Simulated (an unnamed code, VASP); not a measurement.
## One calculation of TiAl, two programs

The input INCAR:

```
  PREC = Accurate
  ENCUT = 520
  EDIFF = 1E-6
  ISMEAR = 0
  SIGMA = 0.15
  LREAL = F
  LASPH = T
  NELM = 100
  ALGO = Fast
  ISIF = 2
  LWAVE = F
  LCHARG = F
  GGA = PS
  NBANDS = 14
```

File KPOINTS:

```
regular mesh
0
Gamma
  16 16 16
```

File POSCAR:

```
TiAl
1.0
    3.2852122481      0.6215266415      0.6215266415
    0.6215266415      3.2852122481      0.6215266415
    0.6215266415      0.6215266415      3.2852122481
Ti Al
1 1
Direct
    0.0000000000      0.0000000000      0.0000000000
    0.5000000000      0.5000000000      0.5000000000
```

Input for the unnamed code:

```yaml
crystal:
  lattice:
    - [3.2852122481, 0.6215266415, 0.6215266415]
    - [0.6215266415, 3.2852122481, 0.6215266415]
    - [0.6215266415, 0.6215266415, 3.2852122481]
  atoms:
    - { symbol: Ti, position: [0.0, 0.0, 0.0] }
    - { symbol: Al, position: [0.5, 0.5, 0.5] }
basis:
  ecutwfc: 420
kpoints:
  mp_grid: { grid: [16, 16, 16] }
hamiltonian:
  xc: pbesol
scf:
  occupations: { method: gaussian, width: 0.15 }
output:
  forces: true
  stress: true
  eigenvalues: true
```

Alike in both runs: task single point; functional PBEsol; k mesh 16 × 16 × 16; occupations gaussian, width 0.15 eV; no spin polarisation.

|  | VASP | unnamed code |
| --- | --- | --- |
| version | VASP 6.6.1 | unnamed code |
| potentials or method | VASP PAW PBE potentials, release 64 (Ti_sv, Al) | scalar-relativistic, plane waves, PAW |
| plane-wave cutoff (eV) | 520 | 420 |
| valence electrons in the cell | 15 | 15 |

```csv
,VASP,unnamed code,unnamed code less VASP
gap on the k mesh at the Fermi level (eV),none,none,-
pressure (GPa),9.9,9.9,+0.02
"traceless stress, the component that is largest in VASP (GPa)",-5.61,-5.61,-0.001
```

VASP's potentials were made for PBE, not for PBEsol. A gap of «none» marks a metal or a gap that the smearing closes. The functional is the same, so the differences come from potentials, cutoffs and numerics.

Run times:

- unnamed code: 5.2 s of wall time on 1 thread of an Intel Xeon Platinum 8488C (Sapphire Rapids), started by `dft run input.yaml --threads 1 --pin off --max-ram 2560MiB --backend cpu --events-out ev --progress --plain --runs-dir out`.

Each time is that of a single run on a shared host, so it is rough. A time includes anything else that the run computed. The unnamed code was a development build.
